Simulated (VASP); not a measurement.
# FeNi3 (Pm-3m) in VASP: single point with LDA

Aim: the single point of FeNi3 with LDA.

All numbers are computed with VASP 6.6.1; they aren't measurements. Logs are shortened: lines on timing, memory, paths and dates and some standing lists are left out, and cuts for length are marked.

### Step 1. The cell of the first run

The structure is cubic, space group Pm-3m (No. 221). Conventional cell: a = 3.545 Å, b = 3.545 Å, c = 3.545 Å, α = 90.00°, β = 90.00°, γ = 90.00°. Fe (site symmetry m-3m) has 12 Ni at 2.51 Å within 3.3 Å. Ni (site symmetry 4/mmm) has 4 Fe at 2.51 Å and 8 Ni at 2.51 Å within 3.3 Å.

### Step 2. Single point, LDA, collinear spin, ferromagnetic start

Contents of INCAR:

```
PREC = Accurate
ENCUT = 600
EDIFF = 1E-6
ISMEAR = 0
SIGMA = 0.05
LREAL = F
LASPH = T
NELM = 200
ALGO = Normal
ISIF = 2
LWAVE = F
LCHARG = F
ISPIN = 2
MAGMOM = 2.5 0.8 0.8 0.8
LORBIT = 11
LMAXMIX = 4
GGA = CA
NBANDS = 31
GGA_COMPAT = F
```

Contents of KPOINTS:

```
regular mesh
0
Gamma
  10 10 10
```

Contents of POSCAR:

```
FeNi3
1.0
    3.5449999038      0.0000000000      0.0000000000
    0.0000000000      3.5449999038      0.0000000000
    0.0000000000      0.0000000000      3.5449999038
Fe Ni
1 3
Direct
    0.0000000000      0.0000000000      0.0000000000
    0.0000000000      0.5000000000      0.5000000000
    0.5000000000      0.0000000000      0.5000000000
    0.5000000000      0.5000000000      0.0000000000
```

Potentials or basis: VASP PAW LDA potentials, release 64 (Fe, Ni).

The run is started by

```bash
cat potpaw_LDA.64/Fe/POTCAR potpaw_LDA.64/Ni/POTCAR > POTCAR
mpirun -np 1 vasp_std > vasp.out
```

OUTCAR:

```text
PREC = Accurate
   ENCUT = 600
   EDIFF = 1E-6
   ISMEAR = 0
   LREAL = F
   LASPH = T
   NELM = 200
   ISIF = 2
   ISPIN = 2
   LORBIT = 11
   GGA = CA

 ion  position               nearest neighbor table
   1  0.000  0.000  0.000-   2 2.51   3 2.51   4 2.51   2 2.51   3 2.51   2 2.51   4 2.51   2 2.51
                             3 2.51   4 2.51   3 2.51   4 2.51
   2  0.000  0.500  0.500-   1 2.51   3 2.51   4 2.51   1 2.51   4 2.51   1 2.51   3 2.51   1 2.51
                             3 2.51   4 2.51   4 2.51   3 2.51
   3  0.500  0.000  0.500-   1 2.51   2 2.51   4 2.51   1 2.51   4 2.51   2 2.51   4 2.51   4 2.51
                             1 2.51   2 2.51   1 2.51   2 2.51
   4  0.500  0.500  0.000-   1 2.51   2 2.51   3 2.51   2 2.51   3 2.51   1 2.51   3 2.51   3 2.51
                             1 2.51   2 2.51   2 2.51   1 2.51

  LATTYP: Found a simple cubic cell.
 ALAT       =     3.5449999038

  Lattice vectors:

 A1 = (   3.5449999038,   0.0000000000,   0.0000000000)
 A2 = (   0.0000000000,   3.5449999038,   0.0000000000)
 A3 = (   0.0000000000,   0.0000000000,   3.5449999038)

Analysis of symmetry for initial positions (statically):
=====================================================================
 Subroutine PRICEL returns:
 Original cell was already a primitive cell.

 Routine SETGRP: Setting up the symmetry group for a
 simple cubic supercell.

 Subroutine GETGRP returns: Found 48 space group operations
 (whereof 48 operations were pure point group operations)
 out of a pool of 48 trial point group operations.

The static configuration has the point symmetry O_h .

Analysis of symmetry for dynamics (positions and initial velocities):
=====================================================================
 Subroutine PRICEL returns:
 Original cell was already a primitive cell.

 Routine SETGRP: Setting up the symmetry group for a
 simple cubic supercell.

 Subroutine GETGRP returns: Found 48 space group operations
 (whereof 48 operations were pure point group operations)
 out of a pool of 48 trial point group operations.

The dynamic configuration has the point symmetry O_h .

Analysis of structural, dynamic, and magnetic symmetry:
=====================================================================
 Subroutine PRICEL returns:
 Original cell was already a primitive cell.

[... 130 lines left out ...]
     AMIX     =   0.40;   BMIX     =  1.00
     AMIX_MAG =   1.60;   BMIX_MAG =  1.00
  volume/ion in A,a.u.               =      11.14        75.16
  Fermi-wavevector in a.u.,A,eV,Ry     =   1.552577  2.933945 32.796778  2.410495
  Thomas-Fermi vector in A             =   2.656932
   LORBIT       =     11    0 simple, 1 ext, 2 COOP (PROOUT), +10 PAW based schemes
   GGA     = CA    functional components
   LHFCALC =     F    Hartree Fock is set to
   AEXX    =    0.0000 exact exchange contribution
   IVDW    =     0    specifies the selected vdW correction
   LEPSILON=     F    determine dielectric tensor
   LRPA    =     F    only Hartree local field effects (RPA)
 spin polarized calculation
 Gauss-broadening in eV      SIGMA  =   0.05
  energy-cutoff  :      600.00
  volume of cell :       44.55
 maximum number of plane-waves:      1504
   NGX = 15   NGY = 15   NGZ = 15

 number of electron      37.9999985 magnetization       4.6118343

 Free energy of the ion-electron system (eV)
  ---------------------------------------------------
  ext. energy  EPLUGINS =         0.00000000
  ---------------------------------------------------
  free energy    TOTEN  =       -28.98111268 eV

  energy without entropy =      -28.97701178  energy(sigma->0) =      -28.97906223

 E-fermi :   8.2195     XC(G=0): -13.4855

 val. band max:        8.2159020054   @ k =   0.1000   0.0000   0.0000
 cond. band min:       8.2243688449   @ k =   0.5000   0.1000   0.1000
 fundamental gap:      0.0084668395
 Fermi energy:         8.2194544899

 spin component 1

 k-point     1 :       0.0000    0.0000    0.0000
  band No.  band energies     occupation
      1      -0.7999      1.00000
      2       3.0917      1.00000
      3       3.0917      1.00000
      4       3.6663      1.00000
      5       3.7992      1.00000
      6       3.7992      1.00000
[... 805 lines left out ...]
     30      21.8685      0.00000
     31      22.2404      0.00000

 [... further k-points ...]

 spin component 2

 k-point     1 :       0.0000    0.0000    0.0000
  band No.  band energies     occupation
      1      -0.6454      1.00000
      2       4.0034      1.00000
      3       4.0034      1.00000
      4       4.0551      1.00000
      5       4.6735      1.00000
      6       4.6735      1.00000
[... 805 lines left out ...]
     30      22.2287      0.00000
     31      22.6490      0.00000

 [... further k-points ...]
[... 5 lines left out ...]
  --------------------------------------------------------------------------------------
  -------------------------------------------------------------------------------------
  Total       -4.8385393     -4.8385393     -4.8385393      0.0000000      0.0000000      0.0000000
  in kB     -174.0107881   -174.0107881   -174.0107881      0.0000000      0.0000000      0.0000000
  external PRESSURE =    -174.0107881 kB  Pullay stress =       0.0000000 kB

 VOLUME and BASIS-vectors are now :
 -----------------------------------------------------------------------------
  energy-cutoff  :      600.00
  volume of cell :       44.55
      direct lattice vectors                 reciprocal lattice vectors
     3.544999904  0.000000000  0.000000000     0.282087455  0.000000000  0.000000000
     0.000000000  3.544999904  0.000000000     0.000000000  0.282087455  0.000000000
     0.000000000  0.000000000  3.544999904     0.000000000  0.000000000  0.282087455

 POSITION                                       TOTAL-FORCE (eV/Angst)
 -----------------------------------------------------------------------------------
      0.00000      0.00000      0.00000         0.000000      0.000000      0.000000
      0.00000      1.77250      1.77250         0.000000      0.000000      0.000000
      1.77250      0.00000      1.77250         0.000000      0.000000      0.000000
      1.77250      1.77250      0.00000         0.000000      0.000000      0.000000
 -----------------------------------------------------------------------------------
    total drift:                                0.000000      0.000000      0.000000

  FREE ENERGIE OF THE ION-ELECTRON SYSTEM (eV)
  ---------------------------------------------------
  free  energy   TOTEN  =       -28.9811126750 eV

  energy  without entropy=      -28.9770117772  energy(sigma->0) =      -28.97906223

 total charge

# of ion       s       p       d       tot
------------------------------------------
    1        0.473   0.494   6.141   7.108
    2        0.505   0.505   8.334   9.344
    3        0.505   0.505   8.334   9.344
    4        0.505   0.505   8.334   9.344
--------------------------------------------------
tot          1.987   2.011  31.144  35.141

 magnetization (x)

# of ion       s       p       d       tot
------------------------------------------
    1        0.007   0.005   2.780   2.792
    2       -0.012  -0.032   0.645   0.601
    3       -0.012  -0.032   0.645   0.601
    4       -0.012  -0.032   0.645   0.601
--------------------------------------------------
tot         -0.030  -0.090   4.715   4.594
```

OSZICAR:

```text
N       E                     dE             d eps       ncg     rms          rms(c)
DAV:   1     0.259764609227E+03    0.25976E+03   -0.18318E+04  7248   0.193E+03
DAV:   2    -0.147850307865E+02   -0.27455E+03   -0.25860E+03  6972   0.337E+02
DAV:   3    -0.332798019084E+02   -0.18495E+02   -0.17504E+02  7616   0.116E+02
DAV:   4    -0.335613454195E+02   -0.28154E+00   -0.28120E+00  8106   0.154E+01
DAV:   5    -0.335702269892E+02   -0.88816E-02   -0.88809E-02 10455   0.219E+00    0.211E+01
DAV:   6    -0.303797602017E+02    0.31905E+01   -0.27762E+01  7651   0.860E+01    0.167E+01
DAV:   7    -0.323947686863E+02   -0.20150E+01   -0.13185E+01  8066   0.866E+01    0.246E+01
DAV:   8    -0.289689228649E+02    0.34258E+01   -0.11761E+01  9835   0.438E+01    0.488E+00
DAV:   9    -0.290195393553E+02   -0.50616E-01   -0.33897E-01  9265   0.589E+00    0.302E+00
DAV:  10    -0.289827725942E+02    0.36767E-01   -0.47601E-02  9589   0.632E+00    0.147E+00
DAV:  11    -0.289789940036E+02    0.37786E-02   -0.15669E-02 11145   0.145E+00    0.872E-01
DAV:  12    -0.289812191761E+02   -0.22252E-02   -0.33869E-03  9986   0.152E+00    0.205E-01
DAV:  13    -0.289811383615E+02    0.80815E-04   -0.54795E-04  9843   0.296E-01    0.564E-02
DAV:  14    -0.289811095393E+02    0.28822E-04   -0.58336E-05  8877   0.723E-02    0.339E-02
DAV:  15    -0.289811119869E+02   -0.24476E-05   -0.25814E-06  6708   0.345E-02    0.147E-02
DAV:  16    -0.289811126750E+02   -0.68815E-06   -0.15665E-06  5473   0.994E-03
   1 F= -.28981113E+02 E0= -.28979062E+02  d E =-.410090E-02  mag=     4.6119
```

stdout:

```text
POSCAR found type information on POSCAR FeNi
 POSCAR found :  2 types and       4 ions
 scaLAPACK will be used
 LDA part: xc-table for (Slater(with rela. corr.)+CA(PZ))
 , standard interpolation
 POSCAR, INCAR and KPOINTS ok, starting setup
 FFT: planning ... GRIDC
 FFT: planning ... GRID_SOFT
 FFT: planning ... GRID
 WAVECAR not read
 entering main loop
```

Wall time 2.7 min (1 thread of Intel Xeon (Emerald Rapids), shared host); peak memory 0.25 GiB.

What came out:

```yaml
Free_energy: -28.9811 eV
Pressure: -17.4 GPa
Net_moment: 4.61 μB per cell
Site_moments: Fe +2.79; Ni +0.60 μB
Valence_electrons_inside_the_program's_atomic_spheres: Fe 7.11; Ni 9.34
```

Caveat: the cell stands under tension.
